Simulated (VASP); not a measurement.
Wanted: the native input for a VASP 6.6.1 run.

* Task: single point
* Functional: PBE
* Dispersion: D4
* Potentials or basis: VASP PAW PBE potentials, release 64 (Zr_sv, Si, C)
* Cutoff: 520 eV
* k mesh: 12 × 12 × 1
* Occupations: methfessel-paxton, width 0.1 eV
* Spin: no spin polarisation
* Dipole correction: yes
* Further INCAR settings: ALGO = Normal; EDIFF = 1e-06; NBANDS = 30; NELMDL = -8

The structure of Zr3SiC (an interface model) lies in POSCAR:

```
Zr3SiC
1.0
    3.1177677405      0.0000000000      0.0000000000
   -1.5588838702      2.7000660664      0.0000000000
    0.0000000000      0.0000000000     22.0489431655
Zr Si C
3 1 1
Direct
    0.3333333333      0.6666666667      0.3174755337
    0.6666666667      0.3333333333      0.4315610991
    0.3333333333      0.6666666667      0.5594598476
    1.0000000000      0.0000000000      0.6628425844
    0.3333333333      0.6666666667      0.6694077906
```

The input as run:

INCAR

```
ALGO = Normal
DIPOL = 0.5 0.5 0.528
EDIFF = 1E-6
ENCUT = 520
GGA = PE
GGA_COMPAT = F
IDIPOL = 3
ISIF = 2
ISMEAR = 1
IVDW = 13
LASPH = T
LCHARG = F
LDIPOL = T
LREAL = F
LWAVE = F
NBANDS = 30
NELM = 120
NELMDL = -8
PREC = Accurate
SIGMA = 0.1
```

KPOINTS

```
k-points
0
Gamma
  12 12 1
```

Potentials or basis: VASP PAW PBE potentials, release 64 (Zr_sv, Si, C).

Command:

```bash
$ cat potpaw_PBE.64/Zr_sv/POTCAR potpaw_PBE.64/Si/POTCAR potpaw_PBE.64/C/POTCAR > POTCAR
$ mpirun -np 1 vasp_std > vasp.out
```

It gave:

```yaml
Largest_force: 0.006 eV/Å
Band_gap_on_the_k_mesh: zero (bands 22 and 23 overlap by 1.14 eV)
Dispersion_energy_per_atom: -0.196 eV
```

It took 6.7 min on 1 thread of AMD EPYC 7R13 (shared host), peak memory 0.35 GiB.
